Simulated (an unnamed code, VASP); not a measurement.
## GdO2: VASP beside the unnamed code

INCAR

```
PREC = Accurate ; ENCUT = 520
EDIFF = 1E-6 ; ISMEAR = 0
SIGMA = 0.1 ; LREAL = F
LASPH = T ; NELM = 150
ALGO = Normal ; ISIF = 2
LWAVE = F ; LCHARG = T
ISPIN = 2 ; MAGMOM = 7 0 0
LORBIT = 11 ; LMAXMIX = 6
GGA = PE ; LELF = T
LVHAR = T ; NBANDS = 26
```

KPOINTS

```
Automatic mesh
0
Gamma
  6 6 4
```

The input POSCAR:

```
GdO2
1.0
    3.2909184100      0.0000000000      0.0000000000
    0.0000000000      3.2909184100      0.0000000000
    0.0000000000      0.0000000000      4.9736481200
Gd O
1 2
Direct
    0.0000000000      0.0000000000      0.5000000000
    0.0000000000      0.0000000000      0.0000000000
    0.5000000000      0.5000000000      0.5000000000
```

Input for the unnamed code:

```yaml
crystal:
  lattice:
    - [3.29091841, 0.0, 0.0]
    - [0.0, 3.29091841, 0.0]
    - [0.0, 0.0, 4.97364812]
  atoms:
    - { symbol: Gd, position: [0.0, 0.0, 0.5], spin: 7.0 }
    - { symbol: O, position: [0.0, 0.0, 0.0] }
    - { symbol: O, position: [0.5, 0.5, 0.5] }
basis:
  ecutwfc: 420
kpoints:
  mp_grid: { grid: [6, 6, 4] }
hamiltonian:
  xc: pbe
scf:
  occupations: { method: gaussian, width: 0.1 }
  lower_state_search: "off"
output:
  forces: true
  stress: true
  eigenvalues: true
  populations: true
magnetization:
  spin_polarized: true
```

Alike in both runs: task single point; functional PBE; k mesh 6 × 6 × 4; occupations gaussian, width 0.1 eV; collinear spin.

|  | VASP | unnamed code |
| --- | --- | --- |
| version | VASP 6.6.1 | unnamed code |
| potentials or method | VASP PAW PBE potentials, release 64 (Gd, O), cutoff 520 eV | scalar-relativistic, plane waves, PAW |
| valence electrons in the cell | 30 | 30 |

|  | VASP | unnamed code | unnamed code less VASP |
| --- | --- | --- | --- |
| gap on the k mesh at the Fermi level (eV) | none | none | - |
| pressure (GPa) | -3.5 | -3.5 | -0.04 |
| traceless stress, the component that is largest in VASP (GPa) | -11.69 | -11.60 | +0.085 |
| net moment per atom (μB) | 2.00 | 2.00 | 0.000 |
| size of the moment on the site where the two differ most (μB) | 0.80 | 0.94 | +0.143 |

Site moments also hang on the region over which each program counts them. A gap of «none» marks a metal or a gap that the smearing closes.

Spin-orbit coupling is off throughout.

How long it took:

|  | VASP | unnamed code |
| --- | --- | --- |
| wall time | not given | 7.5 s |
| run on | 1 core | 1 thread |
| processor | Intel Xeon 8259CL | AMD EPYC 7R43 (Zen 3) |
| launch command | `mpirun -np 1 vasp_std > vasp.out` | `dft run input.yaml --threads 1 --pin off --max-ram 2560MiB --backend cpu --events-out ev --progress --plain --runs-dir out` |

Each run was timed once on a shared host, so it is rough. A time includes anything else that the run computed. The unnamed code was a development build. These times show the scale of the cost.
